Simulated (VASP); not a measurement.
NbH, 2 atoms in the cell. It takes space group I4/mmm (No. 139, tetragonal). Conventional cell: a = 3.196 Å, b = 3.196 Å, c = 3.921 Å, α = 90.00°, β = 90.00°, γ = 90.00°. Within 2.6 Å of Nb (site symmetry 4/mmm) lie 6 H at 1.96 to 2.26 Å. H (site symmetry 4/mmm) has 6 Nb at 1.96 to 2.26 Å within 2.6 Å. 

| Property | Result |
| --- | --- |
| Program | VASP 6.6.1 |
| Task | single point |
| Functional | r2SCAN |
| Dispersion | D4 |
| Potentials or basis | VASP PAW PBE potentials, release 64 (Nb_sv, H) |
| Cutoff | 550 eV |
| k mesh | 12 × 12 × 12 |
| Occupations | fermi-dirac, width 0.15 eV |
| Spin | no spin polarisation |
| Dipole correction | no |
| Further INCAR settings | ALGO = Normal; EDIFF = 1e-06; NBANDS = 14 |

Potentials or basis: VASP PAW PBE potentials, release 64 (Nb_sv, H).

Run with:

```bash
$ cat potpaw_PBE.64/Nb_sv/POTCAR potpaw_PBE.64/H/POTCAR > POTCAR
$ cp INCAR.step1 INCAR
$ mpirun -np 1 vasp_std > vasp.out
$ cp INCAR.step2 INCAR
$ mpirun -np 1 vasp_std > vasp.out
```

Hardware: 1 thread of AMD EPYC 9R45 96-Core Processor (Zen 5), with other jobs on the host.

Problem. How long does it take, and how much memory?

Solution. Run time: 110 s on 1 thread of AMD EPYC 9R45 96-Core Processor (Zen 5) (shared host), peak memory 0.15 GiB. Counts: k points 163.
